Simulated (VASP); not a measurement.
Write the native input for VASP 6.6.1 that does the following.

```
Task                   : single point
Functional             : PBEsol
Potentials or basis    : VASP PAW PBE potentials, release 64 (Ir)
Cutoff                 : 500 eV
k mesh                 : 18 × 18 × 18
Occupations            : gaussian, width 0.1 eV
Spin                   : no spin polarisation
Dipole correction      : no
Further INCAR settings : ALGO = Normal; EDIFF = 1e-06; NBANDS = 10
```

The structure of Ir lies in POSCAR:

```
Ir
1.0
    0.0000000000      1.9150345295      1.9150345295
    1.9150345295      0.0000000000      1.9150345295
    1.9150345295      1.9150345295      0.0000000000
Ir
1
Direct
    0.0000000000      0.0000000000      0.0000000000
```

One way to write it, as run:

INCAR

```
SYSTEM = Ir
PREC     = Accurate       ! precision mode
ENCUT    = 500            ! plane-wave cutoff, eV
EDIFF    = 1E-6           ! SCF threshold, eV
ISMEAR   = 0              ! smearing method
SIGMA    = 0.1            ! smearing width, eV
LREAL    = .False.        ! projectors in reciprocal space
LASPH    = .True.         ! aspherical terms in the spheres
NELM     = 120            ! most SCF steps
ALGO     = Normal         ! electronic algorithm
ISIF     = 2              ! what is computed and relaxed
LWAVE    = .False.        ! write WAVECAR
LCHARG   = .False.        ! write CHGCAR
GGA      = PS             ! functional
NBANDS   = 10             ! bands
GGA_COMPAT= .False.
```

KPOINTS

```
Automatic mesh
0
Gamma
  18 18 18
  0 0 0
```

Potentials or basis: VASP PAW PBE potentials, release 64 (Ir).

Command:

```bash
$ cat potpaw_PBE.64/Ir/POTCAR > POTCAR
$ mpirun -np 1 vasp_std > vasp.out
```

It gave:

| Item | Value |
| --- | --- |
| Pressure | 1.0 GPa |
| Band gap on the k mesh | zero (an odd number of electrons rules out a gap without spin polarisation) |

Caveat: the PAW data sets were made with another functional, which shifts forces and pressure a little; spin-orbit coupling is left out, which moves the levels of the heavy elements.

Wall time 32 s on 1 thread of Intel Xeon 8481C (shared host), peak memory 0.15 GiB.
